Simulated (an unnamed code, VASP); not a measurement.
HC18 in VASP and in the unnamed code

```
CELL_PARAMETERS angstrom
7.39800 0.00000 0.00000
-3.69900 6.40686 0.00000
0.00000 0.00000 11.00000
ATOMIC_POSITIONS crystal
C 0.99656 0.00088 0.08830
C 0.22000 0.11273 0.08574
C 0.99190 0.33197 0.09145
C 0.21883 0.44548 0.12332
C 0.99658 0.66776 0.08834
C 0.22002 0.77940 0.08564
C 0.33054 0.00133 0.08049
C 0.55220 0.11215 0.07929
C 0.33235 0.33203 0.09191
C 0.55163 0.44435 0.08571
C 0.33238 0.67246 0.09165
C 0.55164 0.77939 0.08553
C 0.66302 0.00132 0.08031
C 0.88495 0.11270 0.08545
C 0.66301 0.33381 0.08042
C 0.88495 0.44433 0.08553
C 0.66350 0.66780 0.08831
C 0.88554 0.77881 0.08806
H 0.21890 0.44580 0.22545
```

Alike in both runs: functional PBE; dispersion D3(BJ); k mesh 2 × 2 × 1; occupations fermi-dirac, width 0.02 eV; collinear spin.

The unnamed code relaxed the structure, and its values are those at the end. VASP's run is a single point on that final structure, the one shown.

|  | VASP | unnamed code |
| --- | --- | --- |
| version | VASP 6.6.1 | unnamed code |
| potentials or method | VASP PAW PBE potentials, release 64 (C, H) | scalar-relativistic, plane waves, PAW |
| plane-wave cutoff (eV) | 520 | 420 |
| valence electrons in the cell | 73 | 73 |

|  | VASP | unnamed code | unnamed code less VASP |
| --- | --- | --- | --- |
| rms of the force components (eV/Å) | 0.018 | 0.014 | -0.0036 |
| net moment per atom (μB) | 0.05 | 0.05 | 0.000 |
| size of the moment on the site where the two differ most (μB) | 0.13 | 0.09 | -0.044 |

Site moments also hang on the region over which each program counts them. The unnamed code's warnings: filled band counts differ across k points, seeded moment not kept.

The k mesh is coarse, so the values compare programs but aren't converged.

Run times:

- unnamed code: 124 s of wall time on 1 thread of an Intel Xeon Platinum 8375C (Ice Lake), started by `dft run input.yaml --threads 1 --pin off --max-ram 3072MiB --backend cpu --events-out ev --progress --plain --runs-dir out`.

Each time is that of a single run on a host shared with other jobs, which can slow it. The unnamed code's time covers its whole relaxation, of 9 steps. The unnamed code was a development build.
